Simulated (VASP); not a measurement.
**C: single point with PBEsol**

The system is C.

```
C
1.0
     7.53406    0.00000    0.00000
     0.00000    7.53406    0.00000
     0.00000    0.00000    7.53406
C
64
Direct
  0.88471 0.07119 0.97457
  0.21760 0.99922 0.36019
  0.83952 0.48535 0.21621
  0.82910 0.27924 0.59912
  0.36571 0.97151 0.93542
  0.52831 0.08178 0.42970
  0.16710 0.58041 0.85484
  0.69165 0.43489 0.51623
  0.23850 0.25475 0.91573
  0.15315 0.24043 0.60359
  0.25624 0.41780 0.16425
  0.07770 0.65302 0.38084
  0.37920 0.25435 0.19463
  0.65051 0.46057 0.31114
  0.75534 0.62184 0.55395
  0.64624 0.71755 0.66253
  0.22186 0.42656 0.97737
  0.25011 0.33752 0.46427
  0.24221 0.87183 0.02111
  0.30754 0.63147 0.71103
  0.57399 0.30326 0.19157
  0.88075 0.16424 0.29209
  0.94449 0.78586 0.09117
  0.53827 0.05479 0.62985
  0.60799 0.38448 0.01065
  0.00408 0.50779 0.76819
  0.53273 0.63002 0.30496
  0.63909 0.95057 0.31942
  0.95912 0.34669 0.28197
  0.00280 0.36052 0.65758
  0.62633 0.72403 0.04065
  0.08261 0.05937 0.52255
  0.92605 0.66892 0.25015
  0.01282 0.86868 0.79826
  0.38933 0.64515 0.40662
  0.51931 0.43139 0.62524
  0.67832 0.14288 0.27116
  0.60298 0.27104 0.85179
  0.53728 0.56754 0.96270
  0.83061 0.92111 0.83946
  0.17176 0.00444 0.15809
  0.29077 0.19104 0.73884
  0.25776 0.79417 0.42787
  0.48240 0.24782 0.70703
  0.89571 0.09691 0.47555
  0.87017 0.24601 0.93945
  0.35189 0.50124 0.54029
  0.10313 0.75859 0.94830
  0.97059 0.99968 0.13263
  0.81722 0.42441 0.01585
  0.79824 0.75375 0.95399
  0.10147 0.91168 0.65569
  0.35424 0.16690 0.37074
  0.37311 0.98657 0.73036
  0.59532 0.78247 0.21160
  0.69949 0.91323 0.66413
  0.13115 0.43344 0.33083
  0.76534 0.25928 0.77917
  0.30311 0.13289 0.05207
  0.87944 0.72768 0.43967
  0.27034 0.82160 0.63460
  0.85977 0.56132 0.88648
  0.79214 0.92150 0.47671
  0.51299 0.59368 0.76336
```

```json
{
  "Program": "VASP 6.6.1",
  "Task": "single point",
  "Functional": "PBEsol",
  "Potentials or basis": "VASP PAW PBE potentials, release 64 (C)",
  "Cutoff": "520 eV",
  "k mesh": "1 × 1 × 1",
  "Occupations": "fermi-dirac, width 0.05 eV",
  "Spin": "no spin polarisation",
  "Dipole correction": "no",
  "Further INCAR settings": "LREAL = Auto; ALGO = Normal; EDIFF = 1e-06; NBANDS = 166"
}
```

```
Pressure      : -2.2 GPa
Largest force : 0.086 eV/Å
```

Forces on the atoms (eV/Å):
```
C    0.003 -0.019  0.002
C    0.009 -0.011  0.013
C   -0.025  0.031 -0.011
C   -0.023 -0.006 -0.040
C    0.072  0.006 -0.038
C   -0.016  0.002  0.011
C    0.033  0.013  0.013
C    0.010 -0.037  0.000
C   -0.004 -0.026 -0.028
C   -0.018 -0.010  0.016
C   -0.005  0.025  0.054
C    0.048 -0.015  0.024
C    0.014  0.015 -0.004
C    0.008  0.000  0.007
C    0.047 -0.025 -0.025
C   -0.037  0.022  0.037
C   -0.011  0.079 -0.012
C    0.030 -0.003 -0.020
C   -0.011 -0.060  0.032
C    0.010  0.009 -0.003
C    0.002 -0.011  0.004
C    0.014  0.015 -0.028
C    0.014  0.019  0.023
C    0.023 -0.006  0.022
C    0.013 -0.004  0.005
C    0.002  0.009 -0.020
C    0.013 -0.023 -0.004
C    0.005 -0.042 -0.014
C    0.015 -0.027  0.008
C    0.015  0.005 -0.012
C   -0.011  0.023 -0.002
C    0.021  0.002 -0.004
C   -0.018 -0.003 -0.035
C   -0.014 -0.018  0.015
C   -0.025  0.013  0.000
C    0.010 -0.006  0.006
C    0.003  0.020 -0.015
C   -0.056 -0.026  0.038
C   -0.017 -0.013 -0.017
C   -0.056  0.019 -0.006
C   -0.019  0.012  0.023
C   -0.010 -0.025 -0.005
C   -0.016  0.018 -0.023
C   -0.017  0.000 -0.037
C   -0.018  0.015  0.022
C    0.045  0.021  0.036
C   -0.040 -0.005  0.015
C   -0.013 -0.041  0.004
C    0.009 -0.028  0.024
C   -0.016 -0.033  0.037
C    0.001 -0.014 -0.018
C   -0.016  0.015 -0.033
C   -0.021  0.006  0.022
C   -0.004 -0.012 -0.004
C    0.013  0.059  0.006
C    0.000  0.032  0.023
C   -0.001  0.016  0.002
C    0.023 -0.012 -0.082
C    0.016 -0.018  0.015
C    0.003  0.025  0.013
C    0.049 -0.014  0.004
C   -0.033  0.053 -0.025
C   -0.003 -0.018 -0.010
C   -0.020  0.013 -0.003
```

Stress tensor (GPa, compression positive):
```
 13.81   7.48   3.25
  7.48 -24.20 -11.03
  3.25 -11.03   3.87
```

Run time: 2.2 min on 1 thread of Oxide Virtual Turin-like Processor, with other jobs on the host, peak memory 0.34 GiB.

Caveat: the k points lie up to 0.83 Å⁻¹ apart, too coarse for converged energies, forces and pressures; the PAW data sets were made with another functional, which shifts forces and pressure a little.
